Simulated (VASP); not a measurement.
A run of VASP 6.6.1 is set up as follows.

The input INCAR:

```
SYSTEM = P
  ALGO = Normal
  EDIFF = 1E-7
  EDIFFG = -0.004
  ENCUT = 500
  GGA = PS
  GGA_COMPAT = .False.
  IBRION = 2
  ISIF = 3
  ISMEAR = 0
  IVDW = 13
  LASPH = .True.
  LCHARG = .False.
  LREAL = .False.
  LWAVE = .False.
  NELM = 120
  NELMIN = 4
  NSW = 70
  PREC = Accurate
  PSTRESS = 3000.0
  SIGMA = 0.1
```

KPOINTS

```
k-points
0
Gamma
  24 24 24
  0 0 0
```

Contents of POSCAR:

```
P
1.0
   -1.1960999769      1.1960999769      1.1960999769
    1.1960999769     -1.1960999769      1.1960999769
    1.1960999769      1.1960999769     -1.1960999769
P
1
Direct
    0.0000000000      0.0000000000      0.0000000000
```

Potentials or basis: VASP PAW PBE potentials, release 64 (P).

Launch:

```console
$ cat potpaw_PBE.64/P/POTCAR > POTCAR
$ mpirun -np 1 vasp_std > vasp.out
```

(1) Predict the relaxed volume.

(2) Estimate the relaxed cell.

(3) Predict the dispersion energy per atom.

(4) Estimate the band gap on the k mesh.

Answers

(1) 6.84 Å³/atom.

(2) a = 2.071 Å, b = 2.071 Å, c = 2.071 Å, α = 109.47°, β = 109.47°, γ = 109.47°.

(3) -0.546 eV.

(4) zero (an odd number of electrons rules out a gap without spin polarisation).

Caveat: the cell is relaxed towards a set pressure, so the run minimises the enthalpy, not the energy; the PAW data sets were made with another functional, which shifts forces and pressure a little; an odd number of electrons without spin polarisation forces a metal; a magnetic or distorted state may lie lower.

The PBEsol+D4 cell relaxation behind this took 21 s (wall time) on one MPI rank of Intel Xeon 8481C. The host was shared, so the time is rough.
